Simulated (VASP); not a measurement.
InSb, 2 atoms in the cell. The structure is cubic, space group F-43m (No. 216). The conventional cell has a = 6.633 Å, b = 6.633 Å, c = 6.633 Å, α = 90.00°, β = 90.00°, γ = 90.00°. Within 3.8 Å of In (site symmetry -43m) lie 4 Sb at 2.87 Å. Sb (site symmetry -43m) has 4 In at 2.87 Å within 3.8 Å. 

- Program: VASP 6.6.1
- Task: single point
- Functional: r2SCAN
- Potentials or basis: VASP PAW PBE potentials, release 64 (In_d, Sb)
- Cutoff: 550 eV
- k mesh: 6 × 6 × 6
- Occupations: gaussian, width 0.1 eV
- Spin: no spin polarisation
- Dipole correction: no
- Further INCAR settings: ALGO = Normal; EDIFF = 1e-06; NBANDS = 16

Potentials or basis: VASP PAW PBE potentials, release 64 (In_d, Sb).

The run is started by

```console
$ cat potpaw_PBE.64/In_d/POTCAR potpaw_PBE.64/Sb/POTCAR > POTCAR
$ cp INCAR.step1 INCAR
$ mpirun -np 1 vasp_std > vasp.out
$ cp INCAR.step2 INCAR
$ mpirun -np 1 vasp_std > vasp.out
```

Hardware: 1 thread of Intel Xeon 8481C, on a shared host.

How long does it take, and how much memory?

Wall time 81 s on 1 thread of Intel Xeon 8481C, on a shared host, peak memory 0.23 GiB. Counts: k points 16.
